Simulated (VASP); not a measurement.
# ZnGe2N4 (I4/mmm) in VASP: single point with PBE

Aim: the single point of ZnGe2N4 with PBE.

Program: VASP 6.6.1. These are calculated values, not measurements. Logs are shortened: lines on timing, memory, paths and dates and some standing lists are left out, and cuts for length are marked.

### 1 The cell of the first run

Symmetry: I4/mmm, No. 139, tetragonal system. Conventional cell: a = 5.826 Å, b = 5.826 Å, c = 5.513 Å, α = 90.00°, β = 90.00°, γ = 90.00°. Zn (site symmetry 4/mmm) has 16 N at 3.18 to 3.20 Å and 8 Ge at 3.22 Å within 4.2 Å. Within 2.5 Å of Ge (site symmetry -4m2) lie 4 N at 1.92 Å. N (site symmetry m2m) has 2 Ge at 1.92 Å and 2 N at 2.24 Å within 2.5 Å.

The cell was generated, and may not be a known phase.

### 2 Single point, PBE

Contents of INCAR:

```
  PREC = Accurate
  ENCUT = 600
  EDIFF = 1E-6
  ISMEAR = 0
  SIGMA = 0.2
  LREAL = False
  LASPH = True
  NELM = 120
  ALGO = Normal
  ISIF = 2
  LWAVE = False
  LCHARG = False
  GGA = PE
  NBANDS = 39
  GGA_COMPAT = False
```

Contents of KPOINTS:

```
Automatic mesh
0
Gamma
  4 4 4
```

Contents of POSCAR:

```
ZnGe2N4
1.0
   -2.9129384691      2.9129384691      2.7566742749
    2.9129384691     -2.9129384691      2.7566742749
    2.9129384691      2.9129384691     -2.7566742749
Zn Ge N
1 2 4
Direct
    0.0000000000      0.0000000000      0.0000000000
    0.7500000000      0.2500000000      0.5000000000
    0.2500000000      0.7500000000      0.5000000000
    0.2285250778      0.5000000000      0.7285250778
    0.5000000000      0.2285250778      0.7285250778
    0.5000000000      0.7714749222      0.2714749222
    0.7714749222      0.5000000000      0.2714749222
```

Potentials or basis: VASP PAW PBE potentials, release 64 (Zn, Ge_d, N).

On the command line:

```sh
cat potpaw_PBE.64/Zn/POTCAR potpaw_PBE.64/Ge_d/POTCAR potpaw_PBE.64/N/POTCAR > POTCAR
mpirun -np 1 vasp_std > vasp.out
```

OUTCAR:

```text
PREC = Accurate
   ENCUT = 600
   EDIFF = 1E-6
   ISMEAR = 0
   LREAL = False
   LASPH = True
   NELM = 120
   ISIF = 2
   GGA = PE

 ion  position               nearest neighbor table
   1  0.000  0.000  0.000-
   2  0.750  0.250  0.500-   4 1.92   6 1.92   5 1.92   7 1.92   3 2.76   3 2.76
   3  0.250  0.750  0.500-   5 1.92   7 1.92   6 1.92   4 1.92   2 2.76   2 2.76
   4  0.229  0.500  0.729-   2 1.92   3 1.92
   5  0.500  0.229  0.729-   3 1.92   2 1.92
   6  0.500  0.771  0.271-   2 1.92   3 1.92
   7  0.771  0.500  0.271-   3 1.92   2 1.92

  LATTYP: Found a body centered tetragonal cell.
 ALAT       =     5.8258769382
 C/A-ratio  =     0.9463551339

  Lattice vectors:

 A1 = (  -2.9129384691,   2.9129384691,   2.7566742749)
 A2 = (   2.9129384691,  -2.9129384691,   2.7566742749)
 A3 = (   2.9129384691,   2.9129384691,  -2.7566742749)

Analysis of symmetry for initial positions (statically):
=====================================================================
 Subroutine PRICEL returns:
 Original cell was already a primitive cell.

 Routine SETGRP: Setting up the symmetry group for a
 body centered tetragonal supercell.

 Subroutine GETGRP returns: Found 16 space group operations
 (whereof 16 operations were pure point group operations)
 out of a pool of 16 trial point group operations.

The static configuration has the point symmetry D_4h.

Analysis of symmetry for dynamics (positions and initial velocities):
=====================================================================
 Subroutine PRICEL returns:
 Original cell was already a primitive cell.

 Routine SETGRP: Setting up the symmetry group for a
 body centered tetragonal supercell.

 Subroutine GETGRP returns: Found 16 space group operations
 (whereof 16 operations were pure point group operations)
 out of a pool of 16 trial point group operations.

The dynamic configuration has the point symmetry D_4h.

 Subroutine INISYM returns: Found 16 space group operations
 (whereof 16 operations are pure point group operations),
 and found     1 'primitive' translations

----------------------------------------------------------------------------------------

                                     Primitive cell

  volume of cell :      93.5638

  direct lattice vectors                    reciprocal lattice vectors
    -2.912938469  2.912938469  2.756674275     0.000000000  0.171647979  0.181377976
     2.912938469 -2.912938469  2.756674275     0.171647979  0.000000000  0.181377976
     2.912938469  2.912938469 -2.756674275     0.171647979  0.171647979  0.000000000

  length of vectors
     4.956780619  4.956780619  4.956780619     0.249721843  0.249721843  0.242746899

  position of ions in fractional coordinates (direct lattice)
     0.000000000  0.000000000  0.000000000
     0.750000000  0.250000000  0.500000000
     0.250000000  0.750000000  0.500000000
     0.228525078  0.500000000  0.728525078
     0.500000000  0.228525078  0.728525078
     0.500000000  0.771474922  0.271474922
     0.771474922  0.500000000  0.271474922

  ion indices of the primitive-cell ions
   primitive index   ion index
                 1           1
                 2           2
                 3           3
                 4           4
                 5           5
                 6           6
                 7           7

----------------------------------------------------------------------------------------

 KPOINTS: Automatic mesh

Automatic generation of k-mesh.
 Grid dimensions read from file:
 generate k-points for:    4    4    4

 Generating k-lattice:

  Cartesian coordinates                     Fractional coordinates (reciprocal lattice)
     0.000000000  0.042911995  0.045344494     0.250000000  0.000000000  0.000000000
     0.042911995  0.000000000  0.045344494     0.000000000  0.250000000  0.000000000
     0.042911995  0.042911995  0.000000000     0.000000000  0.000000000  0.250000000

  Length of vectors
     0.062430461  0.062430461  0.060686725

  Shift w.r.t. Gamma in fractional coordinates (k-lattice)
     0.000000000  0.000000000  0.000000000

 Subroutine IBZKPT returns following result:
 ===========================================

 Found     13 irreducible k-points:

 Following reciprocal coordinates:
            Coordinates               Weight
  0.000000  0.000000  0.000000      1.000000
  0.250000 -0.000000  0.000000      8.000000
  0.500000 -0.000000  0.000000      4.000000
  0.250000  0.250000  0.000000      8.000000
  0.500000  0.250000 -0.000000     16.000000
 -0.250000  0.250000  0.000000      4.000000
  0.500000  0.500000  0.000000      2.000000
  0.250000  0.250000  0.250000      2.000000
 -0.250000  0.250000  0.250000      4.000000
  0.500000  0.500000  0.250000      4.000000
 -0.250000  0.500000  0.250000      8.000000
 -0.250000 -0.250000  0.250000      2.000000
  0.500000  0.500000  0.500000      1.000000
   k-points           NKPTS =     13   k-points in BZ     NKDIM =     13   number of bands    NBANDS=     39
   number of dos      NEDOS =    301   number of ions     NIONS =      7
   total plane-waves  NPLWV =  64000
   dimension x,y,z NGX =    40 NGY =   40 NGZ =   40
   dimension x,y,z NGXF=    80 NGYF=   80 NGZF=   80
   ions per type =               1   2   4
   NGX,Y,Z   is equivalent  to a cutoff of  13.42, 13.42, 13.42 a.u.
   NGXF,Y,Z  is equivalent  to a cutoff of  26.83, 26.83, 26.83 a.u.
 SYSTEM =  unknown system
   PREC   = accura    normal or accurate (medium, high low for compatibility)
   ISTART =      0    job   : 0-new  1-cont  2-samecut
   ICHARG =      2    charge: 1-file 2-atom 10-const
   ISPIN  =      1    spin polarized calculation?
   LNONCOLLINEAR =      F non collinear calculations
   LSORBIT =      F    spin-orbit coupling
   LASPH  =      T    aspherical Exc in radial PAW
   ENCUT  =  600.0 eV  44.10 Ry    6.64 a.u.   9.90  9.90  9.90*2*pi/ulx,y,z
   NELM   =    120;   NELMIN=  2; NELMDL= -5     # of ELM steps
   EDIFF  = 0.1E-05   stopping-criterion for ELM
   LREAL  =      F    real-space projection
   EDIFFG = 0.1E-04   stopping-criterion for IOM
   NSW    =      0    number of steps for IOM
   IBRION =     -1    ionic relax: 0-MD 1-quasi-New 2-CG
   NFREE  =      0    steps in history (QN), initial steepest desc. (CG)
   ISIF   =      2    stress and relaxation
   ISYM   =      2    0-nonsym 1-usesym 2-fastsym
   POTIM  = 0.5000    time-step for ionic-motion
   TEBEG  =    0.0;   TEEND  =   0.0 temperature during run
   PSTRESS=    0.0 pullay stress
   NELECT =      60.0000    total number of electrons
   NUPDOWN=      -1.0000    fix difference up-down
   EMIN   =  10.00;   EMAX   =-10.00  energy-range for DOS
   EFERMI =   0.00;   METHOD = LEGACY
   ISMEAR =     0;   SIGMA  =   0.20  broadening in eV -4-tet -1-fermi 0-gaus
   EFERMI_NEDOS =   21; number of points for ismear=-14 and -15
   IALGO  =     38    algorithm
   IMIX   =      4    mixing-type and parameters
     AMIX     =   0.40;   BMIX     =  1.00
     AMIX_MAG =   1.60;   BMIX_MAG =  1.00
  volume/ion in A,a.u.               =      13.37        90.20
  Fermi-wavevector in a.u.,A,eV,Ry     =   1.411744  2.667809 27.116691  1.993021
  Thomas-Fermi vector in A             =   2.533564
   LORBIT       =      0    0 simple, 1 ext, 2 COOP (PROOUT), +10 PAW based schemes
   GGA     = PE    functional components
   LHFCALC =     F    Hartree Fock is set to
   AEXX    =    0.0000 exact exchange contribution
   IVDW    =     0    specifies the selected vdW correction
   LEPSILON=     F    determine dielectric tensor
   LRPA    =     F    only Hartree local field effects (RPA)
 non-spin polarized calculation
 Gauss-broadening in eV      SIGMA  =   0.20
  energy-cutoff  :      600.00
  volume of cell :       93.56
 maximum number of plane-waves:      3139
   NGX = 19   NGY = 19   NGZ = 19

 number of electron      59.9999999 magnetization

 Free energy of the ion-electron system (eV)
  ---------------------------------------------------
  ext. energy  EPLUGINS =         0.00000000
  ---------------------------------------------------
  free energy    TOTEN  =       -34.22912410 eV

  energy without entropy =      -34.16261577  energy(sigma->0) =      -34.19586994

 E-fermi :   3.9334     XC(G=0): -10.7153

 val. band max:        3.8910629552   @ k =   0.2500   0.2500   0.2500
 cond. band min:       3.9504250282   @ k =   0.2500   0.2500   0.0000
 fundamental gap:      0.0593620730
 Fermi energy:         3.9334450932

 k-point     1 :       0.0000    0.0000    0.0000
  band No.  band energies     occupation
      1     -20.9901      2.00000
      2     -20.9901      2.00000
      3     -20.9835      2.00000
      4     -20.9139      2.00000
      5     -20.8885      2.00000
      6     -20.8634      2.00000
[... 31 lines left out ...]
     38      10.7371      0.00000
     39      10.7371      0.00000

 k-point     2 :       0.2500   -0.0000    0.0000
  band No.  band energies     occupation
      1     -20.9738      2.00000
      2     -20.9736      2.00000
      3     -20.9482      2.00000
      4     -20.9121      2.00000
      5     -20.8880      2.00000
      6     -20.8604      2.00000
[... 31 lines left out ...]
     38       9.7552      0.00000
     39      11.0538      0.00000

 k-point     3 :       0.5000   -0.0000    0.0000
  band No.  band energies     occupation
      1     -20.9513      2.00000
      2     -20.9509      2.00000
      3     -20.9102      2.00000
      4     -20.9101      2.00000
      5     -20.8720      2.00000
      6     -20.8719      2.00000
[... 370 lines left out ...]
 k-point    12 :      -0.2500   -0.2500    0.2500
  band No.  band energies     occupation
      1     -20.9509      2.00000
      2     -20.9509      2.00000
      3     -20.9126      2.00000
      4     -20.9080      2.00000
      5     -20.8719      2.00000
      6     -20.8719      2.00000
[... 31 lines left out ...]
     38       9.0764      0.00000
     39      10.4043      0.00000

 k-point    13 :       0.5000    0.5000    0.5000
  band No.  band energies     occupation
      1     -20.9858      2.00000
      2     -20.9858      2.00000
      3     -20.9823      2.00000
      4     -20.9202      2.00000
      5     -20.8860      2.00000
      6     -20.8568      2.00000
[... 31 lines left out ...]
     38      11.7165      0.00000
     39      11.7179      0.00000

------------------------ aborting loop because EDIFF is reached ----------------------------------------

  FORCE on cell =-STRESS in cart. coord.  units (eV):
  Direction    XX          YY          ZZ          XY          YZ          ZX
  --------------------------------------------------------------------------------------
  -------------------------------------------------------------------------------------
  Total       -0.3816708     -0.3816708      0.3309594      0.0000000      0.0000000      0.0000000
  in kB       -6.5356902     -6.5356902      5.6673135      0.0000000      0.0000000      0.0000000
  external PRESSURE =      -2.4680223 kB  Pullay stress =       0.0000000 kB

 VOLUME and BASIS-vectors are now :
 -----------------------------------------------------------------------------
  energy-cutoff  :      600.00
  volume of cell :       93.56
      direct lattice vectors                 reciprocal lattice vectors
    -2.912938469  2.912938469  2.756674275     0.000000000  0.171647979  0.181377976
     2.912938469 -2.912938469  2.756674275     0.171647979  0.000000000  0.181377976
     2.912938469  2.912938469 -2.756674275     0.171647979  0.171647979  0.000000000

 POSITION                                       TOTAL-FORCE (eV/Angst)
 -----------------------------------------------------------------------------------
      0.00000      0.00000      0.00000        -0.000000      0.000000      0.000000
      0.00000      2.91294      1.37834        -0.000000      0.000000     -0.000000
      2.91294      0.00000      1.37834        -0.000000      0.000000      0.000000
      2.91294      1.33136      0.00000        -0.000000     -0.079674      0.000000
      1.33136      2.91294      0.00000        -0.079674      0.000000      0.000000
      1.58158      0.00000      2.75667         0.079674      0.000000     -0.000000
      0.00000      1.58158      2.75667         0.000000      0.079674     -0.000000
 -----------------------------------------------------------------------------------
    total drift:                                0.000000      0.000000      0.000000

  FREE ENERGIE OF THE ION-ELECTRON SYSTEM (eV)
  ---------------------------------------------------
  free  energy   TOTEN  =       -34.2291240996 eV

  energy  without entropy=      -34.1626157705  energy(sigma->0) =      -34.19586994
```

It took 44 s on 1 thread of Intel Xeon 8481C, shared host; peak memory 0.26 GiB.

Results:

```
Free energy            : -34.2291 eV
Pressure               : -0.2 GPa
Largest force          : 0.080 eV/Å
Band gap on the k mesh : zero (bands 30 and 31 overlap by 1.43 eV)
```

Forces on the atoms (eV/Å):
```
Zn   0.000  0.000  0.000
Ge   0.000  0.000  0.000
Ge   0.000  0.000  0.000
N    0.000 -0.080  0.000
N   -0.080  0.000  0.000
N    0.080  0.000  0.000
N    0.000  0.080  0.000
```

Stress tensor (GPa, compression positive):
```
-0.65  0.00  0.00
 0.00 -0.65  0.00
 0.00  0.00  0.57
```

Levels at points of the mesh, in eV from the Fermi level:
```tsv
k point	band 27	band 28	band 29	band 30	band 31	band 32	band 33	band 34
(0.00, 0.00, 0.00)	-3.60	-2.23	-2.12	-0.34	-0.34	1.13	4.01	4.02
(0.50, 0.00, 0.00)	-2.43	-1.64	-0.06	0.05	0.25	0.30	2.77	3.73
(0.50, 0.50, 0.00)	-2.79	-1.47	-1.18	-0.57	-0.51	1.52	2.58	4.42
(0.50, 0.50, 0.50)	-2.89	-2.25	-1.39	-1.03	-1.03	0.71	3.48	4.03
```

Caveat: the k points lie up to 0.39 Å⁻¹ apart, too coarse for converged energies and pressures of a metal.

The gap in the log of VASP goes by the Fermi energy; the results here count the filled bands.